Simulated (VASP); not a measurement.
AlN: single point with PBE

Crystal: AlN.

```xyz
2
Lattice="0.0000 2.0189 2.0189 2.0189 0.0000 2.0189 2.0189 2.0189 0.0000" Properties=species:S:1:pos:R:3 pbc="T T T"
Al    0.0000    0.0000    0.0000
N     2.0189    2.0189    2.0189
```

| Quantity | Value |
| --- | --- |
| Program | VASP 6.6.1 |
| Task | single point |
| Functional | PBE |
| Potentials or basis | VASP PAW PBE potentials, release 64 (Al, N) |
| Cutoff | 600 eV |
| k mesh | 6 × 6 × 6 |
| Occupations | gaussian, width 0.01 eV |
| Spin | no spin polarisation |

The pressure is 6.0 GPa. The band gap on the k mesh is 4.64 eV, indirect (least direct gap 5.74 eV).

Levels at points of the mesh, in eV from the valence-band top:
| k point | band 1 | band 2 | band 3 | band 4 | band 5 | band 6 | band 7 | band 8 |
| --- | --- | --- | --- | --- | --- | --- | --- | --- |
| (0.00, 0.00, 0.00) | -17.59 | 0.00 | 0.00 | 0.00 | 5.74 | 12.18 | 12.18 | 12.18 |
| (0.50, 0.00, 0.00) | -14.31 | -8.33 | -1.08 | -1.08 | 6.16 | 11.03 | 11.03 | 13.36 |
| (0.50, 0.50, 0.00) | -13.33 | -7.41 | -2.81 | -2.81 | 4.64 | 5.29 | 14.10 | 17.31 |

Run time: 4.1 s on 1 thread of Intel(R) Xeon(R) Platinum 8488C (Sapphire Rapids), on a shared host, peak memory 0.13 GiB.

Caveat: the k points lie up to 0.45 Å⁻¹ apart. A hybrid or GW would open this gap; PBE tends to underestimate it.
